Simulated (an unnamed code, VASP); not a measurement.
## Ca: VASP beside the unnamed code

The input INCAR:

```
PREC     = Accurate       # precision mode
ENCUT    = 600            # plane-wave cutoff, eV
EDIFF    = 1E-6           # SCF threshold, eV
ISMEAR   = -1             # smearing method
SIGMA    = 0.1            # smearing width, eV
LREAL    = F              # projectors in reciprocal space
LASPH    = T              # aspherical terms in the spheres
NELM     = 60             # most SCF steps
ALGO     = Normal         # electronic algorithm
ISIF     = 3              # what is computed and relaxed
LWAVE    = F              # write WAVECAR
LCHARG   = F              # write CHGCAR
GGA      = PS             # functional
IBRION   = 2              # ionic algorithm
NSW      = 80             # ionic steps
EDIFFG   = -0.01          # ionic threshold
```

File KPOINTS:

```
regular mesh
0
Gamma
  7 7 7
```

Contents of POSCAR:

```
Ca
1.0
    0.0000000000      3.8908582557      3.8908582557
    3.8908582557      0.0000000000      3.8908582557
    3.8908582557      3.8908582557      0.0000000000
Ca
2
Direct
    0.1250000000      0.1250000000      0.1250000000
    0.8750000000      0.8750000000      0.8750000000
```

Input for the unnamed code:

```yaml
crystal:
  lattice:
    - [0.0, 3.8908582557, 3.8908582557]
    - [3.8908582557, 0.0, 3.8908582557]
    - [3.8908582557, 3.8908582557, 0.0]
  atoms:
    - { symbol: Ca, position: [0.125, 0.125, 0.125] }
    - { symbol: Ca, position: [0.875, 0.875, 0.875] }
hamiltonian:
  xc: pbesol
  pseudopotentials:
    kind: paw
    paw:
      Ca: "pseudopotentials/Ca.paw"
basis:
  ecutwfc: 420
  fft_grid_basis: typed
kpoints:
  mp_grid: { grid: [7, 7, 7], shift: [0, 0, 0] }
magnetization:
  spin_polarized: false
scf:
  occupations: { method: fermi_dirac, width: 0.1 }
relax:
  max_steps: 60
  f_tol: 0.01
  cell: {}
output:
  write_density: true
  write_potential: true
  elf: true
  volumetric_format: npy
```

Alike in both runs: task relaxation of cell and atoms; functional PBEsol; k mesh 7 × 7 × 7; occupations fermi-dirac, width 0.1 eV; no spin polarisation.

```csv
,VASP,unnamed code
version,VASP 6.6.1,unnamed code
potentials or method,"VASP PAW PBE potentials, release 64 (Ca_sv), cutoff 600 eV","plane waves (420 eV) with PAW, scalar-relativistic"
valence electrons in the cell,20,20
```

```tsv
	VASP	unnamed code	unnamed code less VASP
relaxed volume (Å³/atom)	74.71	74.34	-0.367
relaxed cell length with the largest relative difference (Å)	5.956	5.947	-0.0098
```

VASP's potentials were made for PBE, not for PBEsol, and the unnamed code warns of the same on its side.

Noted on VASP's run: the volume moved by over 15 %.

Time and hardware:

- unnamed code: 5.9 s of wall time on 2 threads of an Arm Neoverse V1.

Each run was timed once on a host shared with other jobs, which can slow it. The unnamed code's time covers its whole relaxation, of 5 steps. The unnamed code was a development build.
